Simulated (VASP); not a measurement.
# HfSi (CsCl type) (Pm-3m) in VASP: notebook

Runs on HfSi (CsCl type). Level: PBEsol. Tasks: relaxation of cell and atoms.

All numbers are computed with VASP 6.6.1; they aren't measurements. Logs are shortened: lines on timing, memory, paths and dates and some standing lists are left out, and cuts for length are marked.

### 1 The cell of the first run

It takes space group Pm-3m (No. 221, cubic). The conventional cell has a = 2.728 Å, b = 2.728 Å, c = 2.728 Å, α = 90.00°, β = 90.00°, γ = 90.00°. Within 3.1 Å of Hf (site symmetry m-3m) lie 8 Si at 2.36 Å and 6 Hf at 2.73 Å. Within 3.1 Å of Si (site symmetry m-3m) lie 8 Hf at 2.36 Å and 6 Si at 2.73 Å.

### 2 Relaxation of cell and atoms, PBEsol, target pressure 190 GPa, at which the enthalpy is minimised

Input file INCAR:

```
SYSTEM = HfSi
PREC = Accurate ; ENCUT = 500
EDIFF = 1E-7 ; ISMEAR = -1
SIGMA = 0.1 ; LREAL = .False.
LASPH = .True. ; NELM = 120
ALGO = Normal ; ISIF = 3
LWAVE = .False. ; LCHARG = .False.
GGA = PS ; IBRION = 2
NSW = 32 ; EDIFFG = -0.005
PSTRESS = 1900.0 ; GGA_COMPAT = .False.
NELMIN = 4
```

Input file KPOINTS:

```
Automatic mesh
0
Gamma
  15 15 15
  0 0 0
```

Input file POSCAR:

```
HfSi
1.0
    2.7283322625      0.0000000000      0.0000000000
    0.0000000000      2.7283322625      0.0000000000
    0.0000000000      0.0000000000      2.7283322625
Hf Si
1 1
Direct
    0.0000000000      0.0000000000      0.0000000000
    0.5000000000      0.5000000000      0.5000000000
```

Potentials or basis: VASP PAW PBE potentials, release 64 (Hf_pv, Si).

Started as:

```
cat potpaw_PBE.64/Hf_pv/POTCAR potpaw_PBE.64/Si/POTCAR > POTCAR
mpirun -np 1 vasp_std > vasp.out
```

OUTCAR:

```text
SYSTEM = HfSi
   PREC = Accurate
   ENCUT = 500
   EDIFF = 1E-7
   ISMEAR = -1
   LREAL = .False.
   LASPH = .True.
   NELM = 120
   ISIF = 3
   GGA = PS
   IBRION = 2
   NSW = 32
   EDIFFG = -0.005
   PSTRESS = 1900.0
   NELMIN = 4

 ion  position               nearest neighbor table
   1  0.000  0.000  0.000-   2 2.36   2 2.36   2 2.36   2 2.36   2 2.36   2 2.36   2 2.36   2 2.36

   2  0.500  0.500  0.500-   1 2.36   1 2.36   1 2.36   1 2.36   1 2.36   1 2.36   1 2.36   1 2.36

  LATTYP: Found a simple cubic cell.
 ALAT       =     2.7283322625

  Lattice vectors:

 A1 = (   2.7283322625,   0.0000000000,   0.0000000000)
 A2 = (   0.0000000000,   2.7283322625,   0.0000000000)
 A3 = (   0.0000000000,   0.0000000000,   2.7283322625)

Analysis of symmetry for initial positions (statically):
=====================================================================
 Subroutine PRICEL returns:
 Original cell was already a primitive cell.

 Routine SETGRP: Setting up the symmetry group for a
 simple cubic supercell.

 Subroutine GETGRP returns: Found 48 space group operations
 (whereof 48 operations were pure point group operations)
 out of a pool of 48 trial point group operations.

The static configuration has the point symmetry O_h .

Analysis of symmetry for dynamics (positions and initial velocities):
=====================================================================
 Subroutine PRICEL returns:
 Original cell was already a primitive cell.

 Routine SETGRP: Setting up the symmetry group for a
 simple cubic supercell.

 Subroutine GETGRP returns: Found 48 space group operations
 (whereof 48 operations were pure point group operations)
 out of a pool of 48 trial point group operations.

The dynamic configuration has the point symmetry O_h .

 Subroutine INISYM returns: Found 48 space group operations
 (whereof 48 operations are pure point group operations),
 and found     1 'primitive' translations

----------------------------------------------------------------------------------------

                                     Primitive cell

  volume of cell :      20.3092

  direct lattice vectors                    reciprocal lattice vectors
     2.728332262  0.000000000  0.000000000     0.366524273  0.000000000  0.000000000
     0.000000000  2.728332262  0.000000000     0.000000000  0.366524273  0.000000000
     0.000000000  0.000000000  2.728332262     0.000000000  0.000000000  0.366524273

  length of vectors
[... 99 lines left out ...]
   IALGO  =     38    algorithm
   IMIX   =      4    mixing-type and parameters
     AMIX     =   0.40;   BMIX     =  1.00
     AMIX_MAG =   1.60;   BMIX_MAG =  1.00
  volume/ion in A,a.u.               =      10.15        68.53
  Fermi-wavevector in a.u.,A,eV,Ry     =   1.446173  2.732871 28.455447  2.091416
  Thomas-Fermi vector in A             =   2.564272
   LORBIT       =      0    0 simple, 1 ext, 2 COOP (PROOUT), +10 PAW based schemes
   GGA     = PS    functional components
   LHFCALC =     F    Hartree Fock is set to
   AEXX    =    0.0000 exact exchange contribution
   IVDW    =     0    specifies the selected vdW correction
   LEPSILON=     F    determine dielectric tensor
   LRPA    =     F    only Hartree local field effects (RPA)
 conjugate gradient relaxation of ions
 non-spin polarized calculation
  energy-cutoff  :      500.00
  volume of cell :       20.31
 maximum number of plane-waves:       526
 NGX is ok and might be reduce to    20

--------------------------------------- Ionic step        1  -------------------------------------------

 number of electron      14.0000006 magnetization

 Free energy of the ion-electron system (eV)
  ---------------------------------------------------
  ext. energy  EPLUGINS =         0.00000000
  ---------------------------------------------------
  free energy    TOTEN  =       -11.32801193 eV

  energy without entropy =      -11.28733708  energy(sigma->0) =      -11.30767451

------------------------ aborting loop because EDIFF is reached ----------------------------------------

  FORCE on cell =-STRESS in cart. coord.  units (eV):
  Direction    XX          YY          ZZ          XY          YZ          ZX
  --------------------------------------------------------------------------------------
  -------------------------------------------------------------------------------------
  Total       24.7149848     24.7149848     24.7149848      0.0000000      0.0000000      0.0000000
  in kB     1949.7510116   1949.7510116   1949.7510116      0.0000000      0.0000000      0.0000000
  external PRESSURE =      49.7510116 kB  Pullay stress =    1900.0000000 kB
[... 101 lines left out ...]
--------------------------------------- Ionic step        4  -------------------------------------------

 number of electron      14.0000005 magnetization

 Free energy of the ion-electron system (eV)
  ---------------------------------------------------
  ext. energy  EPLUGINS =         0.00000000
  ---------------------------------------------------
  free energy    TOTEN  =       -11.49539258 eV

  energy without entropy =      -11.45437863  energy(sigma->0) =      -11.47488560

 E-fermi :  13.2108     XC(G=0): -14.1624

 val. band max:       13.1818176881   @ k =   0.3333   0.1333   0.1333
 cond. band min:      13.2108789343   @ k =   0.2000   0.1333   0.0000
 fundamental gap:      0.0290612462
 Fermi energy:        13.2107885426

 k-point     1 :       0.0000    0.0000    0.0000
  band No.  band energies     occupation
      1     -15.5677      2.00000
      2     -15.5677      2.00000
      3     -15.5677      2.00000
      4      -1.1771      2.00000
      5       8.5463      2.00000
      6       8.5463      2.00000
      7      17.6718      0.00000
      8      17.6718      0.00000
      9      17.6718      0.00000
     10      18.9141      0.00000
     11      18.9141      0.00000
[... 309 lines left out ...]
 k-point    24 :       0.3333    0.2000    0.0000
  band No.  band energies     occupation
      1     -17.1278      2.00000
      2     -16.1559      2.00000
      3     -15.3264      2.00000
      4       2.7745      2.00000
      5       7.3239      2.00000
      6      10.2961      2.00000
      7      12.5922      1.99589
      8      13.3481      0.40433
      9      16.7371      0.00000
     10      19.7144      0.00000
     11      20.5664      0.00000

 [... further k-points ...]

------------------------ aborting loop because EDIFF is reached ----------------------------------------

  FORCE on cell =-STRESS in cart. coord.  units (eV):
  Direction    XX          YY          ZZ          XY          YZ          ZX
  --------------------------------------------------------------------------------------
  -------------------------------------------------------------------------------------
  Total       24.2508092     24.2508092     24.2508092     -0.0000000      0.0000000     -0.0000000
  in kB     1900.0966130   1900.0966130   1900.0966130     -0.0000000      0.0000000     -0.0000000
  external PRESSURE =       0.0966130 kB  Pullay stress =    1900.0000000 kB
[... 21 lines left out ...]
  energy  without entropy=      -11.4543786336  energy(sigma->0) =      -11.47488560

  enthalpy is  TOTEN    =        12.7541835831 eV   P V=       24.2495761594

 reached required accuracy - stopping structural energy minimisation
```

CONTCAR:

```text
HfSi
   1.00000000000000
     2.7345574042164595   -0.0000000000000000    0.0000000000000000
     0.0000000000000000    2.7345574042164595    0.0000000000000000
    -0.0000000000000000    0.0000000000000000    2.7345574042164595
  Hf              Si
     1     1
Direct
     0.0000000000000000    0.0000000000000000    0.0000000000000000
     0.5000000000000000    0.5000000000000000    0.5000000000000000

  0.00000000E+00  0.00000000E+00  0.00000000E+00
  0.00000000E+00  0.00000000E+00  0.00000000E+00
```

Wall time 30 s (1 thread of AMD EPYC 9R45 (Zen 5), shared host); peak memory 0.12 GiB.

What came out:

* Free energy: -11.4954 eV
* Relaxed volume: 10.22 Å³/atom
* Relaxed cell: a = 2.735 Å, b = 2.735 Å, c = 2.735 Å, α = 90.00°, β = 90.00°, γ = 90.00°
* Space group after relaxing (to 0.1 Å): Pm-3m (No. 221)
* Energy change on relaxing (the run minimises the enthalpy): -83.7 meV/atom
* Ionic steps: 4
* Pressure after relaxing: 190.0 GPa
* Band gap on the k mesh: zero (bands 7 and 8 overlap by 5.59 eV)

Step by step:
| step | energy change (eV) | largest force (eV/Å) | pressure (GPa) | volume (Å³) |
| --- | --- | --- | --- | --- |
| 1 | 0.0000 | 0.0000 | 194.98 | 20.31 |
| 2 | -1.0509 | 0.0000 | 163.83 | 21.25 |
| 3 | -0.1708 | 0.0000 | 189.90 | 20.45 |
| 4 | -0.1674 | 0.0000 | 190.01 | 20.45 |

Final structure:
```
Hf Si
1.0
     2.73456    0.00000    0.00000
     0.00000    2.73456    0.00000
     0.00000    0.00000    2.73456
Hf Si
1 1
Direct
  0.00000 0.00000 0.00000
  0.50000 0.50000 0.50000
```

Levels at points of the mesh, in eV from the Fermi level:
| k point | band 5 | band 6 | band 7 | band 8 | band 9 | band 10 |
| --- | --- | --- | --- | --- | --- | --- |
| (0.00, 0.00, 0.00) | -4.66 | -4.66 | 4.46 | 4.46 | 4.46 | 5.70 |

Caveat: the cell is relaxed towards a set pressure, so the run minimises the enthalpy, not the energy; the PAW data sets were made with another functional, which shifts forces and pressure a little; spin-orbit coupling is left out, which moves the levels of the heavy elements.

### 3 Relaxation of cell and atoms, PBEsol, target pressure 190 GPa, at which the enthalpy is minimised

This run uses another cell than the first one, of 10.48 Å³/atom.

Input file INCAR:

```
ALGO = Normal
EDIFF = 1E-7
EDIFFG = -0.005
ENCUT = 500
GGA = PS
GGA_COMPAT = F
IBRION = 2
ISIF = 3
ISMEAR = -1
LASPH = T
LCHARG = F
LREAL = F
LWAVE = F
NELM = 120
NELMIN = 4
NSW = 60
PREC = Accurate
PSTRESS = 1900.0
SIGMA = 0.1
```

Input file KPOINTS:

```
k-points
0
Gamma
  15 15 15
```

Input file POSCAR:

```
HfSi
1.0
    2.7569031459      0.0000000000      0.0000000000
    0.0000000000      2.7569031459      0.0000000000
    0.0000000000      0.0000000000      2.7569031459
Hf Si
1 1
Direct
    0.0000000000      0.0000000000      0.0000000000
    0.5000000000      0.5000000000      0.5000000000
```

Potentials or basis: VASP PAW PBE potentials, release 64 (Hf_pv, Si).

Started as:

```
cat potpaw_PBE.64/Hf_pv/POTCAR potpaw_PBE.64/Si/POTCAR > POTCAR
mpirun -np 1 vasp_std > vasp.out
```

It took 50 s on 1 thread of AMD EPYC 9R45 (Zen 5), shared host; peak memory 0.13 GiB.

It converged, with:

```yaml
Free_energy: -11.4957 eV
Relaxed_volume: 10.22 Å³/atom
Relaxed_cell: a = 2.735 Å, b = 2.735 Å, c = 2.735 Å, α = 90.00°, β = 90.00°, γ = 90.00°
Space_group_after_relaxing_to_0.1_Å: Pm-3m (No. 221)
Energy_change_on_relaxing_the_run_minimises_the_enthalpy: +286.0 meV/atom
Ionic_steps: 7
Pressure_after_relaxing: 190.0 GPa
Band_gap_on_the_k_mesh: zero (bands 7 and 8 overlap by 5.59 eV)
```

Step by step:
| step | energy change (eV) | largest force (eV/Å) | pressure (GPa) | volume (Å³) |
| --- | --- | --- | --- | --- |
| 1 | 0.0000 | 0.0000 | 173.06 | 20.95 |
| 2 | 4.6854 | 0.0000 | 313.17 | 17.77 |
| 3 | 0.5312 | 0.0000 | 188.80 | 20.48 |
| 4 | 0.5685 | 0.0000 | 189.90 | 20.45 |
| 5 | 0.5803 | 0.0000 | 190.25 | 20.44 |
| 6 | 0.5336 | 0.0000 | 188.87 | 20.48 |
| 7 | 0.5721 | 0.0000 | 190.01 | 20.45 |

Final structure:
```
Hf Si
1.0
     2.73456    0.00000    0.00000
     0.00000    2.73456    0.00000
     0.00000    0.00000    2.73456
Hf Si
1 1
Direct
  0.00000 0.00000 0.00000
  0.50000 0.50000 0.50000
```

Levels at points of the mesh, in eV from the Fermi level:
```tsv
k point	band 5	band 6	band 7	band 8	band 9	band 10
(0.00, 0.00, 0.00)	-4.66	-4.66	4.46	4.46	4.46	5.70
```

Caveat: the cell is relaxed towards a set pressure, so the run minimises the enthalpy, not the energy; the PAW data sets were made with another functional, which shifts forces and pressure a little; spin-orbit coupling is left out, which moves the levels of the heavy elements.

The gap in the log of VASP goes by the Fermi energy; the results here count the filled bands.